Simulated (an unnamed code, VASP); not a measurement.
# Zn2Cd3S5: VASP beside the unnamed code

Contents of INCAR:

```
SYSTEM = Zn2Cd3S5
PREC = Accurate ; ENCUT = 520
EDIFF = 1E-6 ; ISMEAR = 0
SIGMA = 0.1 ; LREAL = .FALSE.
LASPH = .TRUE. ; NELM = 100
ALGO = Normal ; ISIF = 2
LWAVE = .FALSE. ; LCHARG = .FALSE.
GGA = PE ; NBANDS = 56
```

KPOINTS

```
Automatic mesh
0
G
  4 4 4
  0 0 0
```

Contents of POSCAR:

```
Zn2Cd3S5
1.0
    0.0000000000     -4.0348623678      0.0000000000
    4.0348623678      0.0000000000      0.0000000000
   -2.0174311839      2.0174311839     14.4589518545
Zn Cd S
2 3 5
Direct
    0.5981011859      0.5981011859      0.1962023717
    0.4018988141      0.4018988141      0.8037976283
    0.1962101252      0.1962101252      0.3924202504
    0.8037898748      0.8037898748      0.6075797496
    1.0000000000      1.0000000000      1.0000000000
    0.1421888724      0.6421888724      0.2843777447
    0.7500000000      0.2500000000      0.5000000000
    0.3578111276      0.8578111276      0.7156222553
    0.9459943019      0.4459943019      0.8919886038
    0.5540056981      0.0540056981      0.1080113962
```

Input for the unnamed code:

```yaml
crystal:
  lattice:
    - [0.0, -4.0348623678, 0.0]
    - [4.0348623678, 0.0, 0.0]
    - [-2.0174311839, 2.0174311839, 14.4589518545]
  atoms:
    - { symbol: Zn, position: [0.5981011859, 0.5981011859, 0.1962023717] }
    - { symbol: Zn, position: [0.4018988141, 0.4018988141, 0.8037976283] }
    - { symbol: Cd, position: [0.1962101252, 0.1962101252, 0.3924202504] }
    - { symbol: Cd, position: [0.8037898748, 0.8037898748, 0.6075797496] }
    - { symbol: Cd, position: [1.0, 1.0, 1.0] }
    - { symbol: S, position: [0.1421888724, 0.6421888724, 0.2843777447] }
    - { symbol: S, position: [0.75, 0.25, 0.5] }
    - { symbol: S, position: [0.3578111276, 0.8578111276, 0.7156222553] }
    - { symbol: S, position: [0.9459943019, 0.4459943019, 0.8919886038] }
    - { symbol: S, position: [0.5540056981, 0.0540056981, 0.1080113962] }
basis:
  ecutwfc: 420
kpoints:
  mp_grid: { grid: [4, 4, 4] }
hamiltonian:
  xc: pbe
scf:
  occupations: { method: gaussian, width: 0.1 }
  lower_state_search: "off"
output:
  forces: true
  stress: true
  eigenvalues: true
```

Alike in both runs: task single point; functional PBE; k mesh 4 × 4 × 4; occupations gaussian, width 0.1 eV; no spin polarisation.

|  | VASP | unnamed code |
| --- | --- | --- |
| version | VASP 6.6.1 | unnamed code |
| potentials or method | VASP PAW PBE potentials, release 64 (Zn, Cd, S) | scalar-relativistic, plane waves, PAW |
| plane-wave cutoff (eV) | 520 | 420 |
| valence electrons in the cell | 90 | 114 |

The unnamed code gave:

```
gap on the k mesh at the Fermi level (eV)                     : 1.28
least direct gap on the mesh (eV)                             : 1.28
pressure (GPa)                                                : 0.0
traceless stress, the component that is largest in VASP (GPa) : -0.08
rms of the force components (eV/Å)                            : 0.002
```

Task: What did VASP give for the same quantities?

Result: gap on the k mesh at the Fermi level (eV): 1.28; least direct gap on the mesh (eV): 1.28; pressure (GPa): 0.3; traceless stress, the component that is largest in VASP (GPa): -0.07; rms of the force components (eV/Å): 0.010.

Atom by atom the forces differ by 0.009 eV/Å (rms over components). VASP's potentials hold 90 valence electrons a cell and the unnamed code's 114, so a difference there can come from the potentials and not from the codes.

How long it took:

- unnamed code: 8.1 s of wall time on 4 threads of an Intel Xeon at 2.5 GHz (Skylake/Cascade Lake), started by `dft run input.yaml --threads 4 --pin off --max-ram 8192MiB --backend cpu --events-out ev --progress --plain --runs-dir out`.

Each run was timed once on a host shared with other jobs, which can slow it. A run may also have computed things that aren't shown. The unnamed code was a development build. These times show the scale of the cost.
